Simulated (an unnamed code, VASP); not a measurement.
# Zr5Cu5Ag6 in VASP and in the unnamed code

The input INCAR:

```
SYSTEM = Zr5Cu5Ag6
PREC = Accurate ; ENCUT = 520
EDIFF = 1E-7 ; ISMEAR = -1
SIGMA = 0.1939 ; LREAL = Auto
LASPH = .True. ; NELM = 100
ALGO = Normal ; ISIF = 2
LWAVE = .False. ; LCHARG = .False.
GGA = PE ; NBANDS = 104
LUSENCCL = .False.
```

KPOINTS

```
regular mesh
0
Gamma
  4 4 4
  0 0 0
```

POSCAR

```
Zr5Cu5Ag6
1.0
    6.4823510000      0.1220010000      0.2142500000
    0.1220010000      6.7363030000     -0.0651200000
    0.2142500000     -0.0651200000      6.3738650000
Ag Zr Cu
6 5 5
Direct
    0.8327481799      0.7523246691      0.1863704534
    0.1138478601      0.5321682403      0.9568509384
    0.8374325462      0.2723037670      0.6904199855
    0.3801937160      0.7783913183      0.1507863030
    0.2884958660      0.2199712338      0.6598812435
    0.5690645873      0.4214651515      0.9933247109
    0.0886417143      0.4729221762      0.3426197535
    0.3021709280      0.1631865964      0.1491791779
    0.6193056293      0.0307590263      0.4232387041
    0.6155200268      0.9433722101      0.8171349362
    0.0568072404      0.0280295895      0.4525567869
    0.0303211083      0.9238999779      0.8914221777
    0.7966118421      0.6500587936      0.6191229600
    0.5644978067      0.4653446265      0.3687836760
    0.3619826881      0.7055468142      0.5706177743
    0.8317272339      0.1931649780      0.1293231072
```

Input for the unnamed code:

```yaml
crystal:
  lattice:
    - [6.482351, 0.122001, 0.21425]
    - [0.122001, 6.736303, -0.06512]
    - [0.21425, -0.06512, 6.373865]
  atoms:
    - { symbol: Ag, position: [0.8327481799, 0.7523246691, 0.1863704534] }
    - { symbol: Ag, position: [0.1138478601, 0.5321682403, 0.9568509384] }
    - { symbol: Ag, position: [0.8374325462, 0.272303767, 0.6904199855] }
    - { symbol: Ag, position: [0.380193716, 0.7783913183, 0.150786303] }
    - { symbol: Ag, position: [0.288495866, 0.2199712338, 0.6598812435] }
    - { symbol: Ag, position: [0.5690645873, 0.4214651515, 0.9933247109] }
    - { symbol: Zr, position: [0.0886417143, 0.4729221762, 0.3426197535] }
    - { symbol: Zr, position: [0.302170928, 0.1631865964, 0.1491791779] }
    - { symbol: Zr, position: [0.6193056293, 0.0307590263, 0.4232387041] }
    - { symbol: Zr, position: [0.6155200268, 0.9433722101, 0.8171349362] }
    - { symbol: Zr, position: [0.0568072404, 0.0280295895, 0.4525567869] }
    - { symbol: Cu, position: [0.0303211083, 0.9238999779, 0.8914221777] }
    - { symbol: Cu, position: [0.7966118421, 0.6500587936, 0.61912296] }
    - { symbol: Cu, position: [0.5644978067, 0.4653446265, 0.368783676] }
    - { symbol: Cu, position: [0.3619826881, 0.7055468142, 0.5706177743] }
    - { symbol: Cu, position: [0.8317272339, 0.193164978, 0.1293231072] }
basis:
  ecutwfc: 420
kpoints:
  mp_grid: { grid: [4, 4, 4] }
hamiltonian:
  xc: pbe
scf:
  occupations: { method: fermi_dirac, width: 0.1939 }
output:
  forces: true
  stress: true
  eigenvalues: true
  populations: true
  write_density: true
  write_potential: true
  elf: true
  volumetric_format: npy
```

Alike in both runs: task single point; functional PBE; k mesh 4 × 4 × 4; occupations fermi-dirac, width 0.1939 eV; no spin polarisation.

```csv
,VASP,unnamed code
version,VASP 6.6.1,unnamed code
potentials or method,"VASP PAW PBE potentials, release 64 (Ag, Zr_sv, Cu)","scalar-relativistic, plane waves, PAW"
plane-wave cutoff (eV),520,420
valence electrons in the cell,181,269
```

The unnamed code gave:

| Item | Value |
| --- | --- |
| gap on the k mesh at the Fermi level (eV) | none |
| rms of the force components (eV/Å) | 1.278 |

**Question.** Estimate VASP's values.

**Answer.** gap on the k mesh at the Fermi level (eV): none; rms of the force components (eV/Å): 1.284.

Atom by atom the forces differ by 0.010 eV/Å (rms over components). A gap of «none» marks a metal or a gap that the smearing closes. The functional is the same, so the differences come from potentials, cutoffs and numerics. VASP's potentials hold 181 valence electrons a cell and the unnamed code's 269, so a difference there can come from the potentials and not from the codes.

Cost of the runs:

- unnamed code: 132 s of wall time on 2 threads of an Arm Neoverse V2, started by `dft run input.yaml --threads 2 --pin off --max-ram 5120MiB --backend cpu --events-out ev --progress --plain --runs-dir out`.

Each time is that of a single run on a shared host, so it is rough. A run may also have computed things that aren't shown. The unnamed code was a development build. These times show the scale of the cost.
